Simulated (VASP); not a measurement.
Write the native input for VASP 6.6.1 that does the following.

```yaml
Task: single point
Functional: PBEsol
Dispersion: D4
Potentials_or_basis: VASP PAW PBE potentials, release 64 (S, W_sv, Se)
Cutoff: 400 eV
k_mesh: 12 × 12 × 1
Occupations: gaussian, width 0.04 eV
Spin: no spin polarisation
Dipole_correction: yes
Further_INCAR_settings: ALGO = Normal; EDIFF = 1e-06; NBANDS = 20; NELMDL = -8
```

The structure of WSeS lies in POSCAR:

```
WSeS
1.0
    3.2196941281      0.0000000000      0.0000000000
   -1.6098470640      2.7883369073      0.0000000000
    0.0000000000      0.0000000000     24.7600000000
S W Se
1 1 1
Direct
    0.3333333333      0.6666666667      0.5618303814
    0.6666666667      0.3333333333      0.6234909664
    0.3333333333      0.6666666667      0.6920825032
```

The input as run:

INCAR

```
PREC = Accurate
ENCUT = 400
EDIFF = 1E-6
ISMEAR = 0
SIGMA = 0.04
LREAL = False
LASPH = True
NELM = 120
ALGO = Normal
ISIF = 2
LWAVE = False
LCHARG = True
LDIPOL = True
IDIPOL = 3
DIPOL = 0.5 0.5 0.626
GGA = PS
IVDW = 13
LELF = True
LVHAR = True
LVACPOTAV = True
NBANDS = 20
GGA_COMPAT = False
NELMDL = -8
```

KPOINTS

```
regular mesh
0
Gamma
  12 12 1
```

Potentials or basis: VASP PAW PBE potentials, release 64 (S, W_sv, Se).

Command:

```console
$ cat potpaw_PBE.64/S/POTCAR potpaw_PBE.64/W_sv/POTCAR potpaw_PBE.64/Se/POTCAR > POTCAR
$ mpirun -np 1 vasp_std > vasp.out
```

Results of the run:

The largest force is 0.072 eV/Å and the band gap on the k mesh is 1.77 eV. The dispersion energy per atom is -0.182 eV.

Caveat: the PAW data sets were made with another functional, which shifts forces and pressure a little; spin-orbit coupling is left out, which moves the levels of the heavy elements.

It took 2.1 min on 1 thread of Intel Xeon 8481C (shared host), peak memory 0.32 GiB.
